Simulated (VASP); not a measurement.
A run of VASP 6.6.1:

Contents of INCAR:

```
PREC = Accurate ; ENCUT = 520
EDIFF = 1E-6 ; ISMEAR = -1
SIGMA = 0.05 ; LREAL = Auto
LASPH = T ; NELM = 120
ALGO = Normal ; ISIF = 2
LWAVE = F ; LCHARG = T
GGA = PS ; LELF = T
LVHAR = T ; NBANDS = 172
ISYM = 0 ; GGA_COMPAT = F
```

The input KPOINTS:

```
Automatic mesh
0
Gamma
  1 1 1
  0.25 0.25 0.25
```

The input POSCAR:

```
Mg32ZnO32
1.0
    8.4288080000      0.0000000000      0.0000000000
    0.0000000000      8.4288080000      0.0000000000
    0.0000000000      0.0000000000      8.4288080000
O Mg Zn
32 32 1
Direct
    0.2482360000      0.0002800000      0.0012750000
    0.2451610000      0.0042930000      0.4955840000
    0.2451530000      0.4946190000      0.0052950000
    0.2314420000      0.4812560000      0.4820610000
    0.7484240000      0.9978160000      0.9987760000
    0.7510010000      0.0003960000      0.4986580000
    0.7510110000      0.4977090000      0.0014000000
    0.7549110000      0.4946000000      0.4955530000
    0.9979840000      0.2473780000      0.9991030000
    0.9960300000      0.2454260000      0.4987380000
    0.9955100000      0.7475290000      0.0013930000
    0.9916550000      0.7505810000      0.4955090000
    0.4980640000      0.2447800000      0.0015230000
    0.5011450000      0.2410370000      0.4954900000
    0.5011760000      0.7506360000      0.0053050000
    0.5158110000      0.7656670000      0.4784400000
    0.9979830000      0.9981410000      0.2483610000
    0.9955230000      0.0003930000      0.7485240000
    0.9960160000      0.4977330000      0.2463940000
    0.9916070000      0.4945420000      0.7515530000
    0.4980880000      0.0005130000      0.2457880000
    0.5011810000      0.0043680000      0.7515480000
    0.5011380000      0.4945390000      0.2419750000
    0.5159200000      0.4773450000      0.7668060000
    0.2482860000      0.2454630000      0.2464470000
    0.2451010000      0.2410560000      0.7515370000
    0.2451190000      0.7505630000      0.2420480000
    0.2282830000      0.7650530000      0.7660660000
    0.7487190000      0.2474090000      0.2483920000
    0.7510810000      0.2448410000      0.7485010000
    0.7510700000      0.7475270000      0.2458380000
    0.7549150000      0.7506300000      0.7515350000
    0.9981180000      0.9977010000      0.9986780000
    0.9932980000      0.0028060000      0.4984240000
    0.9932270000      0.4974570000      0.0038230000
    0.9964100000      0.4958230000      0.4967570000
    0.4982990000      0.0030230000      0.0039900000
    0.5002140000      0.9994560000      0.4961670000
    0.5001940000      0.4952050000      0.0004600000
    0.5257150000      0.4702510000      0.4711410000
    0.2480410000      0.2426160000      0.0038200000
    0.2463230000      0.2459970000      0.4967680000
    0.2458100000      0.7495910000      0.0002680000
    0.2211340000      0.7748470000      0.4714960000
    0.7482730000      0.2475470000      0.9986630000
    0.7534780000      0.2426360000      0.4984650000
    0.7536330000      0.7477130000      0.0039770000
    0.7498360000      0.7496980000      0.4961830000
    0.2480360000      0.0028070000      0.2436600000
    0.2458100000      0.9992690000      0.7505360000
    0.2462790000      0.4957850000      0.2469120000
    0.2209780000      0.4704350000      0.7759530000
    0.7482660000      0.9976800000      0.2485240000
    0.7536430000      0.0030190000      0.7486720000
    0.7534860000      0.4974930000      0.2436030000
    0.7498350000      0.4952230000      0.7506260000
    0.9981780000      0.2475950000      0.2485820000
    0.9932430000      0.2426250000      0.7489390000
    0.9932820000      0.7479830000      0.2436450000
    0.9954820000      0.7496460000      0.7506050000
    0.4985270000      0.2426060000      0.2435880000
    0.5002410000      0.2448760000      0.7507050000
    0.5002480000      0.7497570000      0.2458410000
    0.5266580000      0.7761440000      0.7770110000
    0.3748440000      0.6236130000      0.6248030000
```

Potentials or basis: VASP PAW PBE potentials, release 64 (O, Mg, Zn).

Command:

```bash
$ cat potpaw_PBE.64/O/POTCAR potpaw_PBE.64/Mg/POTCAR potpaw_PBE.64/Zn/POTCAR > POTCAR
$ mpirun -np 1 vasp_std > vasp.out
```

Hardware: 1 thread of Oxide Virtual Turin-like Processor, with other jobs on the host.

How long does it take, and how much memory?

It took 13 min on 1 thread of Oxide Virtual Turin-like Processor, on a shared host, peak memory 0.69 GiB. Counts: scf iterations 16, k points 4.
